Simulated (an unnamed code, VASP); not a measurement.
# BeH2: VASP beside the unnamed code

```xyz
18
Lattice="6.5622 0.0000 0.0020 0.0000 4.0326 0.0000 -3.2049 0.0000 5.8996" Properties=species:S:1:pos:R:3 pbc="T T T"
Be    0.4384    2.7022    5.2256
Be    4.2413    3.8539    2.9786
Be    0.3429    1.5244    0.6785
Be    3.0144    3.5407    5.2231
Be    2.9189    0.6859    0.6761
Be   -0.8840    1.8376    2.9230
H     1.7355    3.0951    4.7761
H     3.7883    1.7872    0.4118
H    -0.4310    3.8035    5.4899
H    -0.0562    2.0445    4.0632
H     3.5259    0.2723    4.1251
H     3.4135    0.0282    1.8384
H     4.3816    2.4274    2.9875
H    -1.0243    0.4111    2.9142
H     6.0221    0.4389    0.3889
H    -2.6647    2.4552    5.5127
H     1.6218    1.0788    1.1256
H    -0.1686    2.2886    1.7766
```

Alike in both runs: task single point; functional revPBE; k mesh 4 × 6 × 4; no spin polarisation.

|  | VASP | unnamed code |
| --- | --- | --- |
| version | VASP 6.6.1 | unnamed code |
| potentials or method | VASP PAW PBE potentials, release 64 (Be, H), cutoff 600 eV | scalar-relativistic, plane waves, PAW |
| occupations | gaussian, width 0.01 eV | fixed |
| valence electrons in the cell | 24 | 24 |

The unnamed code gave:

| Property | Result |
| --- | --- |
| gap on the k mesh at the Fermi level (eV) | 5.97 |
| pressure (GPa) | 1.2 |
| rms of the force components (eV/Å) | 0.006 |

Problem. What did VASP give for the same quantities?

Solution. gap on the k mesh at the Fermi level (eV): 5.96; pressure (GPa): 1.3; rms of the force components (eV/Å): 0.008.

VASP's potentials were made for PBE, not for revPBE. Atom by atom the forces differ by 0.003 eV/Å (rms over components).

How long it took:

|  | VASP | unnamed code |
| --- | --- | --- |
| wall time | not given | 16 s |
| run on | 1 core | 1 thread |
| processor | Intel Xeon 8259CL | Arm Neoverse V1 |
| launch command | `mpirun -np 1 vasp_std > vasp.out` | `dft run input.yaml --threads 1 --pin off --max-ram 2560MiB --backend cpu --events-out ev --progress --plain --runs-dir out` |

Each time is that of a single run on a shared host, so it is rough. A run may also have computed things that aren't shown. The unnamed code was a development build.
